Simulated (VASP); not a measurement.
# LiH: single point with PBEsol

Crystal: LiH.

```
Li H
1.0
     1.98957   -1.98957    0.00000
     1.98957    0.00000   -1.98957
     8.82431    8.82431    8.82431
Li H
6 6
Direct
  0.00000 0.00000 0.33820
  0.33333 0.33333 0.18789
  0.66667 0.66667 0.48851
  0.00000 0.00000 0.78913
  0.33333 0.33333 0.63882
  0.66667 0.66667 0.03758
  0.66667 0.66667 0.26304
  0.00000 0.00000 0.11273
  0.33333 0.33333 0.41335
  0.66667 0.66667 0.71397
  0.00000 0.00000 0.56366
  0.33333 0.33333 0.86428
```

This cell differs from its parent crystal: the distance across one plane changed.

```
Program                : VASP 6.6.1
Task                   : single point
Functional             : PBEsol
Potentials or basis    : VASP PAW PBE potentials, release 64 (Li_sv, H)
Cutoff                 : 520 eV
k mesh                 : 9 × 9 × 2
Occupations            : gaussian, width 0.05 eV
Spin                   : no spin polarisation
Dipole correction      : no
Further INCAR settings : ALGO = Normal; EDIFF = 1e-06; NBANDS = 24
```

```
Largest force          : 0.881 eV/Å
Band gap on the k mesh : 0.28 eV (least direct gap 0.62 eV)
```

Forces in eV/Å, atoms in the order of the input:
```
Li   0.170  0.170  0.170
Li   0.184  0.184  0.184
Li   0.170  0.170  0.170
Li   0.429  0.429  0.429
Li   0.182  0.182  0.182
Li  -0.509 -0.509 -0.509
H   -0.182 -0.182 -0.182
H   -0.245 -0.245 -0.245
H   -0.171 -0.171 -0.171
H   -0.161 -0.161 -0.161
H   -0.167 -0.167 -0.167
H    0.300  0.300  0.300
```

Levels at points of the mesh, in eV from the valence-band top:
| k point | band 9 | band 10 | band 11 | band 12 | band 13 | band 14 | band 15 | band 16 |
| --- | --- | --- | --- | --- | --- | --- | --- | --- |
| (0.00, 0.00, 0.00) | -6.32 | -5.50 | -4.59 | -3.29 | 0.28 | 3.66 | 4.94 | 8.23 |
| (0.00, 0.00, 0.50) | -6.31 | -5.52 | -4.56 | -3.32 | 0.32 | 3.37 | 5.81 | 6.75 |

It took 2.5 min on 1 thread of Oxide Virtual Turin-like Processor, with other jobs on the host, peak memory 0.21 GiB.

Caveat: the cell differs from its parent crystal (the distance across one plane changed); the PAW data sets were made with another functional, which shifts forces and pressure a little. A k mesh can miss the band edges.
